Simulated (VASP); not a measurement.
# AsP in VASP: single point with PBE+D3(BJ)

Aim: the single point of AsP with PBE+D3(BJ).

Program: VASP 6.6.1. These are calculated values, not measurements. Logs are shortened: lines on timing, memory, paths and dates and some standing lists are left out, and cuts for length are marked.

## (1) The cell of the first run

The cell holds a slab with vacuum, 2 atoms: a = 3.424 Å, b = 3.424 Å, c = 28.000 Å, α = 90.00°, β = 90.00°, γ = 120.00°.

## (2) Single point, PBE+D3(BJ)

File INCAR:

```
SYSTEM = AsP
ALGO = Normal
DIPOL = 0.5 0.5 0.500
EDIFF = 1E-6
ENCUT = 400
GGA = PE
GGA_COMPAT = .FALSE.
IDIPOL = 3
ISIF = 2
ISMEAR = 0
IVDW = 12
LASPH = .TRUE.
LCHARG = .TRUE.
LDIPOL = .TRUE.
LELF = .TRUE.
LREAL = .FALSE.
LVACPOTAV = .TRUE.
LVHAR = .TRUE.
LWAVE = .FALSE.
NBANDS = 12
NELM = 120
NELMDL = -8
PREC = Accurate
SIGMA = 0.1
```

File KPOINTS:

```
k-points
0
G
  9 9 1
  0 0 0
```

File POSCAR:

```
AsP
1.0
    3.4237194833      0.0000000000      0.0000000000
   -1.7118597417      2.9650280480      0.0000000000
    0.0000000000      0.0000000000     28.0000000000
P As
1 1
Direct
    0.3333333333      0.6666666667      0.5236412177
    0.6666666667      0.3333333333      0.4763587823
```

Potentials or basis: VASP PAW PBE potentials, release 64 (P, As).

The run is started by

```console
cat potpaw_PBE.64/P/POTCAR potpaw_PBE.64/As/POTCAR > POTCAR
mpirun -np 1 vasp_std > vasp.out
```

OUTCAR:

```text
SYSTEM = AsP
   EDIFF = 1E-6
   ENCUT = 400
   GGA = PE
   ISIF = 2
   ISMEAR = 0
   IVDW = 12
   LASPH = .TRUE.
   LREAL = .FALSE.
   NELM = 120
   NELMDL = -8
   PREC = Accurate
 IVDW          = 12

 ion  position               nearest neighbor table
   1  0.333  0.667  0.524-   2 2.38   2 2.38   2 2.38
   2  0.667  0.333  0.476-   1 2.38   1 2.38   1 2.38

  LATTYP: Found a hexagonal cell.
 ALAT       =     3.4237194833
 C/A-ratio  =     8.1782401089

  Lattice vectors:

 A1 = (   3.4237194833,   0.0000000000,   0.0000000000)
 A2 = (  -1.7118597417,   2.9650280480,   0.0000000000)
 A3 = (   0.0000000000,   0.0000000000,  28.0000000000)

Analysis of symmetry for initial positions (statically):
=====================================================================
 Subroutine PRICEL returns:
 Original cell was already a primitive cell.

 Routine SETGRP: Setting up the symmetry group for a
 hexagonal supercell.

 Subroutine GETGRP returns: Found  6 space group operations
 (whereof  6 operations were pure point group operations)
 out of a pool of 24 trial point group operations.

The static configuration has the point symmetry C_3v.

Analysis of symmetry for dynamics (positions and initial velocities):
=====================================================================
 Subroutine PRICEL returns:
 Original cell was already a primitive cell.

 Routine SETGRP: Setting up the symmetry group for a
 hexagonal supercell.

 Subroutine GETGRP returns: Found  6 space group operations
 (whereof  6 operations were pure point group operations)
 out of a pool of 24 trial point group operations.

The dynamic configuration has the point symmetry C_3v.

 Subroutine INISYM returns: Found  6 space group operations
 (whereof  6 operations are pure point group operations),
 and found     1 'primitive' translations

----------------------------------------------------------------------------------------

                                     Primitive cell

  volume of cell :     284.2399

  direct lattice vectors                    reciprocal lattice vectors
     3.423719483  0.000000000  0.000000000     0.292080004  0.168632469  0.000000000
    -1.711859742  2.965028048  0.000000000     0.000000000  0.337264938  0.000000000
     0.000000000  0.000000000 28.000000000     0.000000000  0.000000000  0.035714286

  length of vectors
     3.423719483  3.423719483 28.000000000     0.337264938  0.337264938  0.035714286

  position of ions in fractional coordinates (direct lattice)
     0.333333333  0.666666667  0.523641218
     0.666666667  0.333333333  0.476358782

  ion indices of the primitive-cell ions
   primitive index   ion index
                 1           1
                 2           2

----------------------------------------------------------------------------------------

 KPOINTS: k-points

Automatic generation of k-mesh.
 Grid dimensions read from file:
 generate k-points for:    9    9    1

 Generating k-lattice:

  Cartesian coordinates                     Fractional coordinates (reciprocal lattice)
     0.032453334  0.018736941  0.000000000     0.111111111  0.000000000  0.000000000
     0.000000000  0.037473882  0.000000000     0.000000000  0.111111111  0.000000000
     0.000000000  0.000000000  0.035714286     0.000000000  0.000000000  1.000000000

  Length of vectors
     0.037473882  0.037473882  0.035714286

  Shift w.r.t. Gamma in fractional coordinates (k-lattice)
     0.000000000  0.000000000  0.000000000

 Subroutine IBZKPT returns following result:
 ===========================================

 Found     12 irreducible k-points:

 Following reciprocal coordinates:
            Coordinates               Weight
  0.000000  0.000000  0.000000      1.000000
  0.111111 -0.000000  0.000000      6.000000
  0.222222 -0.000000  0.000000      6.000000
  0.333333  0.000000  0.000000      6.000000
  0.444444 -0.000000  0.000000      6.000000
  0.111111  0.111111  0.000000      6.000000
  0.222222  0.111111  0.000000     12.000000
  0.333333  0.111111  0.000000     12.000000
  0.444444  0.111111  0.000000      6.000000
  0.222222  0.222222  0.000000      6.000000
  0.333333  0.222222  0.000000     12.000000
  0.333333  0.333333  0.000000      2.000000
   k-points           NKPTS =     12   k-points in BZ     NKDIM =     12   number of bands    NBANDS=     12
   number of dos      NEDOS =    301   number of ions     NIONS =      2
   total plane-waves  NPLWV = 110592
   dimension x,y,z NGX =    24 NGY =   24 NGZ =  192
   dimension x,y,z NGXF=    48 NGYF=   48 NGZF=  384
   ions per type =               1   1
   NGX,Y,Z   is equivalent  to a cutoff of  11.65, 11.65, 11.40 a.u.
   NGXF,Y,Z  is equivalent  to a cutoff of  23.31, 23.31, 22.80 a.u.
 SYSTEM =  AsP
   PREC   = accura    normal or accurate (medium, high low for compatibility)
   ISTART =      0    job   : 0-new  1-cont  2-samecut
   ICHARG =      2    charge: 1-file 2-atom 10-const
   ISPIN  =      1    spin polarized calculation?
   LNONCOLLINEAR =      F non collinear calculations
   LSORBIT =      F    spin-orbit coupling
   LASPH  =      T    aspherical Exc in radial PAW
   ENCUT  =  400.0 eV  29.40 Ry    5.42 a.u.   5.58  5.58 45.66*2*pi/ulx,y,z
   NELM   =    120;   NELMIN=  2; NELMDL= -8     # of ELM steps
   EDIFF  = 0.1E-05   stopping-criterion for ELM
   LREAL  =      F    real-space projection
   EDIFFG = 0.1E-04   stopping-criterion for IOM
   NSW    =      0    number of steps for IOM
   IBRION =     -1    ionic relax: 0-MD 1-quasi-New 2-CG
   NFREE  =      0    steps in history (QN), initial steepest desc. (CG)
   ISIF   =      2    stress and relaxation
   ISYM   =      2    0-nonsym 1-usesym 2-fastsym
   POTIM  = 0.5000    time-step for ionic-motion
   TEBEG  =    0.0;   TEEND  =   0.0 temperature during run
   PSTRESS=    0.0 pullay stress
   NELECT =      10.0000    total number of electrons
   NUPDOWN=      -1.0000    fix difference up-down
   EMIN   =  10.00;   EMAX   =-10.00  energy-range for DOS
   EFERMI =   0.00;   METHOD = LEGACY
   ISMEAR =     0;   SIGMA  =   0.10  broadening in eV -4-tet -1-fermi 0-gaus
   EFERMI_NEDOS =   21; number of points for ismear=-14 and -15
   IALGO  =     38    algorithm
   IMIX   =      4    mixing-type and parameters
     AMIX     =   0.40;   BMIX     =  1.00
     AMIX_MAG =   1.60;   BMIX_MAG =  1.00
  volume/ion in A,a.u.               =     142.12       959.07
  Fermi-wavevector in a.u.,A,eV,Ry     =   0.536430  1.013706  3.915175  0.287757
  Thomas-Fermi vector in A             =   1.561746
   LORBIT       =      0    0 simple, 1 ext, 2 COOP (PROOUT), +10 PAW based schemes
   GGA     = PE    functional components
   LHFCALC =     F    Hartree Fock is set to
   AEXX    =    0.0000 exact exchange contribution
   IVDW    =    12    specifies the selected vdW correction
   LEPSILON=     F    determine dielectric tensor
   LRPA    =     F    only Hartree local field effects (RPA)
 non-spin polarized calculation
 Gauss-broadening in eV      SIGMA  =   0.10
  energy-cutoff  :      400.00
  volume of cell :      284.24
 maximum number of plane-waves:      5215
 NGX is ok and might be reduce to    24
   NGX = 11   NGY = 11   NGZ = 91

 number of electron      10.0000000 magnetization

 number of electron       9.9999998 magnetization

 dipolmoment           0.000000      0.000000      0.026657 electrons x Angstroem

 Free energy of the ion-electron system (eV)
  ---------------------------------------------------
  ext. energy  EPLUGINS =         0.00000000
  ---------------------------------------------------
  free energy    TOTEN  =        -9.93417026 eV

  energy without entropy =       -9.93417026  energy(sigma->0) =       -9.93417026

 E-fermi :  -3.7174     XC(G=0):  -1.8994

 val. band max:       -4.1991589842   @ k =   0.0000   0.0000   0.0000
 cond. band min:      -2.4252285307   @ k =   0.3333   0.0000   0.0000
 fundamental gap:      1.7739304535
 Fermi energy:        -3.7174171204

 k-point     1 :       0.0000    0.0000    0.0000
  band No.  band energies     occupation
      1     -18.0577      2.00000
      2     -10.9791      2.00000
      3      -4.7624      2.00000
      4      -4.1992      2.00000
      5      -4.1992      2.00000
      6      -1.3378      0.00000
      7      -0.4179      0.00000
      8      -0.4179      0.00000
      9       0.7695      0.00000
     10       1.3086      0.00000
     11       1.5442      0.00000
     12       1.9184      0.00000

 k-point     2 :       0.1111   -0.0000    0.0000
  band No.  band energies     occupation
      1     -17.8742      2.00000
      2     -10.9023      2.00000
      3      -5.5888      2.00000
      4      -4.6646      2.00000
      5      -4.5817      2.00000
      6      -1.1364      0.00000
      7       0.0013      0.00000
      8       0.0588      0.00000
      9       1.0497      0.00000
     10       1.5151      0.00000
     11       1.7469      0.00000
     12       2.1321      0.00000

 k-point     3 :       0.2222   -0.0000    0.0000
  band No.  band energies     occupation
      1     -17.3323      2.00000
      2     -10.8655      2.00000
      3      -7.4356      2.00000
      4      -5.2914      2.00000
      5      -4.4957      2.00000
      6      -2.0279      0.00000
      7       0.6034      0.00000
      8       0.7117      0.00000
      9       1.5560      0.00000
     10       2.1452      0.00000
     11       2.3871      0.00000
     12       2.7485      0.00000
[... 106 lines left out ...]
 k-point    11 :       0.3333    0.2222    0.0000
  band No.  band energies     occupation
      1     -14.9771      2.00000
      2     -13.0490      2.00000
      3      -8.5591      2.00000
      4      -6.8657      2.00000
      5      -5.5093      2.00000
      6      -1.6921      0.00000
      7       0.0400      0.00000
      8       0.9136      0.00000
      9       3.2787      0.00000
     10       4.5161      0.00000
     11       4.8055      0.00000
     12       5.2635      0.00000

 k-point    12 :       0.3333    0.3333    0.0000
  band No.  band energies     occupation
      1     -14.2541      2.00000
      2     -13.6847      2.00000
      3      -9.0637      2.00000
      4      -6.1397      2.00000
      5      -6.1098      2.00000
      6      -2.1586      0.00000
      7       0.7692      0.00000
      8       0.8913      0.00000
      9       4.0948      0.00000
     10       4.9190      0.00000
     11       5.5255      0.00000
     12       5.5909      0.00000

------------------------ aborting loop because EDIFF is reached ----------------------------------------

 Edisp (eV)   -0.42265

 E8    (eV) :    -0.1825

  FORCE on cell =-STRESS in cart. coord.  units (eV):
  Direction    XX          YY          ZZ          XY          YZ          ZX
  --------------------------------------------------------------------------------------
  -------------------------------------------------------------------------------------
  Total       0.02829     0.02829     0.03569    -0.00000    -0.00000    -0.00000
  in kB       0.15949     0.15949     0.20118    -0.00000    -0.00000    -0.00000
  external pressure =        0.17 kB  Pullay stress =        0.00 kB

 VOLUME and BASIS-vectors are now :
 -----------------------------------------------------------------------------
  energy-cutoff  :      400.00
  volume of cell :      284.24
      direct lattice vectors                 reciprocal lattice vectors
     3.423719483  0.000000000  0.000000000     0.292080004  0.168632469  0.000000000
    -1.711859742  2.965028048  0.000000000     0.000000000  0.337264938  0.000000000
     0.000000000  0.000000000 28.000000000     0.000000000  0.000000000  0.035714286

 POSITION                                       TOTAL-FORCE (eV/Angst)
 -----------------------------------------------------------------------------------
     -0.00000      1.97669     14.66195         0.000000     -0.000000      0.031177
      1.71186      0.98834     13.33805        -0.000000      0.000000     -0.031177
 -----------------------------------------------------------------------------------
    total drift:                               -0.000000     -0.000000     -0.000067

  FREE ENERGIE OF THE ION-ELECTRON SYSTEM (eV)
  ---------------------------------------------------
  free  energy   TOTEN  =       -10.3568242856 eV

  energy  without entropy=      -10.3568242856  energy(sigma->0) =      -10.35682429

 vacuum level on the upper side and lower side of the slab         1.744         1.268
```

Run time: 75 s. Hardware: 1 thread of AMD EPYC 7R43 (Zen 3), shared host; peak memory 0.29 GiB.

What came out:

```
Free energy                : -10.3568 eV
Largest force              : 0.031 eV/Å
Band gap on the k mesh     : 1.77 eV (least direct gap 2.35 eV)
Dispersion energy per atom : -0.211 eV
```

Forces on the atoms (eV/Å):
```
P    0.000  0.000  0.031
As   0.000  0.000 -0.031
```
